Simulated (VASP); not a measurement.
# Mg in VASP: notebook

The runs below take Mg through single point, with PBE.

Everything below comes from runs of VASP 6.6.1. Logs are shortened: lines on timing, memory, paths and dates and some standing lists are left out, and cuts for length are marked.

**1. The cell of the first run**

The cell holds a slab with vacuum, 6 atoms: a = 3.203 Å, b = 7.978 Å, c = 20.985 Å, α = 90.00°, β = 90.00°, γ = 101.58°.

**2. Single point, PBE**

Input file INCAR:

```
PREC = Accurate
ENCUT = 520
EDIFF = 1E-6
ISMEAR = 0
SIGMA = 0.1
LREAL = False
LASPH = True
NELM = 60
ALGO = Normal
ISIF = 2
LWAVE = False
LCHARG = True
LDIPOL = True
IDIPOL = 3
DIPOL = 0.5 0.5 0.287
GGA = PE
LELF = True
LVHAR = True
LVACPOTAV = True
NBANDS = 15
```

Input file KPOINTS:

```
regular mesh
0
Gamma
  9 4 1
```

Input file POSCAR:

```
Mg
1.0
    3.2034417932      0.0000000000      0.0000000000
   -1.6017208966      7.8153198520      0.0000000000
    0.0000000000      0.0000000000     20.9851131634
Mg
6
Direct
    0.8493879956      0.6987759913      0.1906113143
    0.5210014932      0.0420029864      0.2197581863
    0.1926149907      0.3852299814      0.2489050583
    0.3710660944      0.7414803149      0.3283003664
    0.0426232582      0.0834482649      0.3542380799
    0.7128162912      0.4251093731      0.3805132287
```

Potentials or basis: VASP PAW PBE potentials, release 64 (Mg).

Run with:

```console
$ cat potpaw_PBE.64/Mg/POTCAR > POTCAR
$ mpirun -np 1 vasp_std > vasp.out
```

OUTCAR:

```text
PREC = Accurate
   ENCUT = 520
   EDIFF = 1E-6
   ISMEAR = 0
   LREAL = False
   LASPH = True
   NELM = 60
   ISIF = 2
   GGA = PE

 ion  position               nearest neighbor table
   1  0.849  0.699  0.191-   3 3.17   3 3.17   2 3.18   2 3.18   4 3.32   4 3.32
   2  0.521  0.042  0.220-   3 3.18   3 3.18   1 3.18   1 3.18   5 3.26   5 3.26   4 3.27
   3  0.193  0.385  0.249-   1 3.17   1 3.17   2 3.18   2 3.18   6 3.21   6 3.21   5 3.23   4 3.24

   4  0.371  0.741  0.328-   6 3.14   6 3.14   5 3.16   5 3.16   3 3.24   2 3.27   1 3.32   1 3.32

   5  0.043  0.083  0.354-   6 3.16   4 3.16   6 3.16   4 3.16   3 3.23   2 3.26   2 3.26
   6  0.713  0.425  0.381-   4 3.14   4 3.14   5 3.16   5 3.16   3 3.21   3 3.21

  LATTYP: Found a base centered orthorhombic cell.
 ALAT       =     3.2034417932
 B/A-ratio  =     4.8793268968
 C/A-ratio  =     6.5508020804

  Lattice vectors:

 A1 = (   1.6017208966,  -7.8153198520,   0.0000000000)
 A2 = (   1.6017208966,   7.8153198520,   0.0000000000)
 A3 = (   0.0000000000,   0.0000000000,  20.9851131634)

Analysis of symmetry for initial positions (statically):
=====================================================================
 Subroutine PRICEL returns:
 Original cell was already a primitive cell.

 Routine SETGRP: Setting up the symmetry group for a
 base centered orthorhombic supercell.

 Subroutine GETGRP returns: Found  1 space group operations
 (whereof  1 operations were pure point group operations)
 out of a pool of  8 trial point group operations.

The static configuration has the point symmetry C_1 .

Analysis of symmetry for dynamics (positions and initial velocities):
=====================================================================
 Subroutine PRICEL returns:
 Original cell was already a primitive cell.

 Routine SETGRP: Setting up the symmetry group for a
 base centered orthorhombic supercell.

 Subroutine GETGRP returns: Found  1 space group operations
 (whereof  1 operations were pure point group operations)
 out of a pool of  8 trial point group operations.

The dynamic configuration has the point symmetry C_1 .

 Subroutine INISYM returns: Found  1 space group operations
 (whereof  1 operations are pure point group operations),
 and found     1 'primitive' translations

----------------------------------------------------------------------------------------

                                     Primitive cell

  volume of cell :     525.3817

  direct lattice vectors                    reciprocal lattice vectors
     3.203441793  0.000000000  0.000000000     0.312164249  0.063976908  0.000000000
    -1.601720897  7.815319852  0.000000000     0.000000000  0.127953816  0.000000000
     0.000000000  0.000000000 20.985113163     0.000000000  0.000000000  0.047652829

  length of vectors
     3.203441793  7.977764989 20.985113163     0.318652731  0.127953816  0.047652829

  position of ions in fractional coordinates (direct lattice)
     0.849387996  0.698775991  0.190611314
     0.521001493  0.042002986  0.219758186
     0.192614991  0.385229981  0.248905058
     0.371066094  0.741480315  0.328300366
     0.042623258  0.083448265  0.354238080
     0.712816291  0.425109373  0.380513229

  ion indices of the primitive-cell ions
   primitive index   ion index
                 1           1
                 2           2
                 3           3
                 4           4
                 5           5
                 6           6

----------------------------------------------------------------------------------------

 KPOINTS: regular mesh

Automatic generation of k-mesh.
 Grid dimensions read from file:
 generate k-points for:    9    4    1

 Generating k-lattice:

  Cartesian coordinates                     Fractional coordinates (reciprocal lattice)
     0.034684917  0.007108545  0.000000000     0.111111111 -0.000000000  0.000000000
     0.000000000  0.031988454  0.000000000     0.000000000  0.250000000  0.000000000
     0.000000000  0.000000000  0.047652829     0.000000000  0.000000000  1.000000000

  Length of vectors
     0.035405859  0.031988454  0.047652829

  Shift w.r.t. Gamma in fractional coordinates (k-lattice)
     0.000000000  0.000000000  0.000000000

 -----------------------------------------------------------------------------
|                                                                             |
|           W    W    AA    RRRRR   N    N  II  N    N   GGGG   !!!           |
|           W    W   A  A   R    R  NN   N  II  NN   N  G    G  !!!           |
|           W    W  A    A  R    R  N N  N  II  N N  N  G       !!!           |
|           W WW W  AAAAAA  RRRRR   N  N N  II  N  N N  G  GGG   !            |
|           WW  WW  A    A  R   R   N   NN  II  N   NN  G    G                |
|           W    W  A    A  R    R  N    N  II  N    N   GGGG   !!!           |
|                                                                             |
|     Your reciprocal lattice and k-lattice belong to different lattice       |
|     classes:                                                                |
|                                                                             |
|        The reciprocal lattice is base centered orthorhombic,                |
|        whereas your k-lattice is simple monoclinic.                         |
|                                                                             |
|     Results are often still useful ...                                      |
|                                                                             |
 -----------------------------------------------------------------------------

 WARNING: IBZKPT: internal override: KBLOWUP is changed to .FALSE.
      ... skipping the blow-up phase ...

 Subroutine IBZKPT returns following result:
 ===========================================

 Found     19 irreducible k-points:

 Following reciprocal coordinates:
            Coordinates               Weight
  0.000000  0.000000  0.000000      1.000000
  0.111111 -0.000000  0.000000      2.000000
  0.222222 -0.000000  0.000000      2.000000
  0.333333 -0.000000  0.000000      2.000000
  0.444444 -0.000000  0.000000      2.000000
  0.000000  0.250000  0.000000      2.000000
[... 11 lines left out ...]
  0.333333  0.500000  0.000000      2.000000
  0.444444  0.500000  0.000000      2.000000
   k-points           NKPTS =     19   k-points in BZ     NKDIM =     19   number of bands    NBANDS=     15
   number of dos      NEDOS =    301   number of ions     NIONS =      6
   total plane-waves  NPLWV = 230400
   dimension x,y,z NGX =    24 NGY =   60 NGZ =  160
   dimension x,y,z NGXF=    48 NGYF=  120 NGZF=  320
   ions per type =               6
   NGX,Y,Z   is equivalent  to a cutoff of  12.46, 12.50, 12.68 a.u.
   NGXF,Y,Z  is equivalent  to a cutoff of  24.91, 25.01, 25.35 a.u.
 SYSTEM =  unknown system
   PREC   = accura    normal or accurate (medium, high low for compatibility)
   ISTART =      0    job   : 0-new  1-cont  2-samecut
   ICHARG =      2    charge: 1-file 2-atom 10-const
   ISPIN  =      1    spin polarized calculation?
   LNONCOLLINEAR =      F non collinear calculations
   LSORBIT =      F    spin-orbit coupling
   LASPH  =      T    aspherical Exc in radial PAW
   ENCUT  =  520.0 eV  38.22 Ry    6.18 a.u.   5.96 14.83 39.02*2*pi/ulx,y,z
   NELM   =     60;   NELMIN=  2; NELMDL= -5     # of ELM steps
   EDIFF  = 0.1E-05   stopping-criterion for ELM
   LREAL  =      F    real-space projection
   EDIFFG = 0.1E-04   stopping-criterion for IOM
   NSW    =      0    number of steps for IOM
   IBRION =     -1    ionic relax: 0-MD 1-quasi-New 2-CG
   NFREE  =      0    steps in history (QN), initial steepest desc. (CG)
   ISIF   =      2    stress and relaxation
   ISYM   =      2    0-nonsym 1-usesym 2-fastsym
   POTIM  = 0.5000    time-step for ionic-motion
   TEBEG  =    0.0;   TEEND  =   0.0 temperature during run
   PSTRESS=    0.0 pullay stress
   NELECT =      12.0000    total number of electrons
   NUPDOWN=      -1.0000    fix difference up-down
   EMIN   =  10.00;   EMAX   =-10.00  energy-range for DOS
   EFERMI =   0.00;   METHOD = LEGACY
   ISMEAR =     0;   SIGMA  =   0.10  broadening in eV -4-tet -1-fermi 0-gaus
   EFERMI_NEDOS =   21; number of points for ismear=-14 and -15
   IALGO  =     38    algorithm
   IMIX   =      4    mixing-type and parameters
     AMIX     =   0.40;   BMIX     =  1.00
     AMIX_MAG =   1.60;   BMIX_MAG =  1.00
  volume/ion in A,a.u.               =      87.56       590.91
  Fermi-wavevector in a.u.,A,eV,Ry     =   0.464491  0.877760  2.935478  0.215752
  Thomas-Fermi vector in A             =   1.453257
   LORBIT       =      0    0 simple, 1 ext, 2 COOP (PROOUT), +10 PAW based schemes
   GGA     = PE    functional components
   LHFCALC =     F    Hartree Fock is set to
   AEXX    =    0.0000 exact exchange contribution
   IVDW    =     0    specifies the selected vdW correction
   LEPSILON=     F    determine dielectric tensor
   LRPA    =     F    only Hartree local field effects (RPA)
 non-spin polarized calculation
 Gauss-broadening in eV      SIGMA  =   0.10
  energy-cutoff  :      520.00
  volume of cell :      525.38
 maximum number of plane-waves:     14191
   NGX = 11   NGY = 29   NGZ = 79

 dipolmoment           0.000000      0.000000     -0.006735 electrons x Angstroem

 number of electron      12.0000000 magnetization

 dipolmoment           0.000000      0.000000      0.001649 electrons x Angstroem

 Free energy of the ion-electron system (eV)
  ---------------------------------------------------
  ext. energy  EPLUGINS =         0.00000000
  ---------------------------------------------------
  free energy    TOTEN  =        -7.09671980 eV

  energy without entropy =       -7.07815632  energy(sigma->0) =       -7.08743806

 E-fermi :  -1.8965     XC(G=0):  -3.1150

 val. band max:       -1.9327908072   @ k =  -0.3333   0.2500   0.0000
 cond. band min:      -1.8664027539   @ k =   0.1111   0.2500   0.0000
 fundamental gap:      0.0663880533
 Fermi energy:        -1.8964870833

 k-point     1 :       0.0000    0.0000    0.0000
  band No.  band energies     occupation
      1      -8.0334      2.00000
      2      -6.0931      2.00000
      3      -5.6407      2.00000
      4      -5.3688      2.00000
      5      -3.8038      2.00000
      6      -3.5262      2.00000
      7      -2.6751      2.00000
      8      -1.2094      0.00000
      9      -0.8335      0.00000
     10       0.3040      0.00000
     11       1.1173      0.00000
     12       1.3597      0.00000
     13       1.4820      0.00000
     14       1.9020      0.00000
     15       1.9677      0.00000

 k-point     2 :       0.1111   -0.0000    0.0000
  band No.  band energies     occupation
      1      -7.8452      2.00000
      2      -5.9473      2.00000
      3      -5.5546      2.00000
      4      -5.0485      2.00000
      5      -3.7392      2.00000
      6      -3.2562      2.00000
      7      -2.4712      2.00000
      8      -1.1063      0.00000
      9      -0.6122      0.00000
     10       0.5120      0.00000
     11       1.0992      0.00000
     12       1.2946      0.00000
     13       1.8864      0.00000
     14       2.0601      0.00000
     15       2.2005      0.00000
[... 275 lines left out ...]
      3      -4.0620      2.00000
      4      -3.2903      2.00000
      5      -2.2103      1.99999
      6      -1.7663      0.06560
      7      -1.2671      0.00000
      8      -0.5755      0.00000
      9      -0.1732      0.00000
     10      -0.1078      0.00000
     11       0.0737      0.00000
     12       0.9227      0.00000
     13       1.1602      0.00000
     14       1.6217      0.00000
     15       1.9044      0.00000

 k-point    19 :       0.4444    0.5000    0.0000
  band No.  band energies     occupation
      1      -5.0041      2.00000
      2      -3.9859      2.00000
      3      -3.5084      2.00000
      4      -2.9408      2.00000
      5      -2.4308      2.00000
      6      -1.6491      0.00047
      7      -1.6286      0.00015
      8      -1.0844      0.00000
      9      -0.2032      0.00000
     10      -0.1076      0.00000
     11       0.0123      0.00000
     12       0.7138      0.00000
     13       0.9766      0.00000
     14       1.2485      0.00000
     15       1.9494      0.00000

------------------------ aborting loop because EDIFF is reached ----------------------------------------

  FORCE on cell =-STRESS in cart. coord.  units (eV):
  Direction    XX          YY          ZZ          XY          YZ          ZX
  --------------------------------------------------------------------------------------
  -------------------------------------------------------------------------------------
  Total       -4.2251538     -0.9914680     -0.2093283     -0.4863557      0.0082936     -0.0001667
  in kB      -12.8848151     -3.0235305     -0.6383570     -1.4831657      0.0252917     -0.0005084
  external PRESSURE =      -5.5155675 kB  Pullay stress =       0.0000000 kB

 VOLUME and BASIS-vectors are now :
 -----------------------------------------------------------------------------
  energy-cutoff  :      520.00
  volume of cell :      525.38
      direct lattice vectors                 reciprocal lattice vectors
     3.203441793  0.000000000  0.000000000     0.312164249  0.063976908  0.000000000
    -1.601720897  7.815319852  0.000000000     0.000000000  0.127953816  0.000000000
     0.000000000  0.000000000 20.985113163     0.000000000  0.000000000  0.047652829

 POSITION                                       TOTAL-FORCE (eV/Angst)
 -----------------------------------------------------------------------------------
      1.60172      5.46116      4.00000         0.000908      0.009463      0.141070
      1.60172      0.32827      4.61165        -0.001629     -0.036493      0.015694
      0.00000      3.01070      5.22330         0.000740      0.030655     -0.149745
      0.00104      5.79491      6.88942         0.000060     -0.008580      0.007352
      0.00288      0.65217      7.43373        -0.000131      0.003790     -0.003138
      1.60256      3.32237      7.98511         0.000052      0.001165     -0.011233
 -----------------------------------------------------------------------------------
    total drift:                                0.000001      0.000002     -0.000010

  FREE ENERGIE OF THE ION-ELECTRON SYSTEM (eV)
  ---------------------------------------------------
  free  energy   TOTEN  =        -7.0967198043 eV

  energy  without entropy=       -7.0781563230  energy(sigma->0) =       -7.08743806

 vacuum level on the upper side and lower side of the slab         1.755         1.743
```

Run time: 3.8 min. Hardware: 1 thread of Intel Xeon Platinum 8259CL at 2.50GHz (Skylake/Cascade Lake), shared host; peak memory 0.54 GiB.

Results:

| Item | Value |
| --- | --- |
| Free energy | -7.0967 eV |
| Largest force | 0.153 eV/Å |
| Band gap on the k mesh | zero (bands 6 and 7 overlap by 1.03 eV) |

Forces on the atoms (eV/Å):
```
Mg   0.001  0.009  0.141
Mg  -0.002 -0.036  0.016
Mg   0.001  0.031 -0.150
Mg   0.000 -0.009  0.007
Mg   0.000  0.004 -0.003
Mg   0.000  0.001 -0.011
```

Levels at points of the mesh, in eV from the Fermi level:
| k point | band 4 | band 5 | band 6 | band 7 | band 8 | band 9 |
| --- | --- | --- | --- | --- | --- | --- |
| (0.00, 0.00, 0.00) | -3.47 | -1.91 | -1.63 | -0.78 | 0.69 | 1.06 |
| (0.00, 0.50, 0.00) | -3.32 | -0.99 | -0.74 | -0.54 | -0.39 | 1.06 |

**3. Single point, PBE**

This run uses another cell than the first one.

Input file INCAR:

```
PREC = Accurate
ENCUT = 520
EDIFF = 1E-7
ISMEAR = 0
SIGMA = 0.1
LREAL = F
LASPH = T
NELM = 100
ALGO = Normal
ISIF = 2
LWAVE = F
LCHARG = F
LDIPOL = T
IDIPOL = 3
DIPOL = 0.5 0.5 0.502
GGA = PE
ISYM = 0
NBANDS = 15
```

KPOINTS is that of step 2.

Input file POSCAR:

```
Mg
1.0
    3.2034417932      0.0000000000      0.0000000000
   -1.6017208966      7.8153198520      0.0000000000
    0.0000000000      0.0000000000     17.9780731148
Mg
6
Direct
    0.8493879956      0.6987759913      0.3893631957
    0.5210014932      0.0420029864      0.4233852182
    0.1926149907      0.3852299814      0.4574072407
    0.3710660944      0.7414803149      0.5500823296
    0.0426232582      0.0834482649      0.5803584248
    0.7128162912      0.4251093731      0.6110283952
```

Potentials or basis: VASP PAW PBE potentials, release 64 (Mg).

Run with:

```console
$ cat potpaw_PBE.64/Mg/POTCAR > POTCAR
$ mpirun -np 1 vasp_std > vasp.out
```

Run time: 3.5 min. Hardware: 1 thread of Intel Xeon Platinum 8259CL at 2.50GHz (Skylake/Cascade Lake), shared host; peak memory 0.47 GiB.

Results (log left out):

```yaml
Free_energy: -7.0967 eV
Largest_force: 0.153 eV/Å
Band_gap_on_the_k_mesh: zero (bands 6 and 7 overlap by 1.03 eV)
```

Forces on the atoms (eV/Å):
```
Mg   0.001  0.009  0.141
Mg  -0.002 -0.036  0.016
Mg   0.001  0.031 -0.150
Mg   0.000 -0.009  0.007
Mg   0.000  0.004 -0.003
Mg   0.000  0.001 -0.011
```

Levels at points of the mesh, in eV from the Fermi level:
```
           k point  band 4  band 5  band 6  band 7  band 8  band 9
(0.00, 0.00, 0.00)   -3.47   -1.91   -1.63   -0.78    0.69    1.06
(0.00, 0.50, 0.00)   -3.32   -0.99   -0.74   -0.54   -0.39    1.06
```

The gap in the log of VASP goes by the Fermi energy; the results here count the filled bands.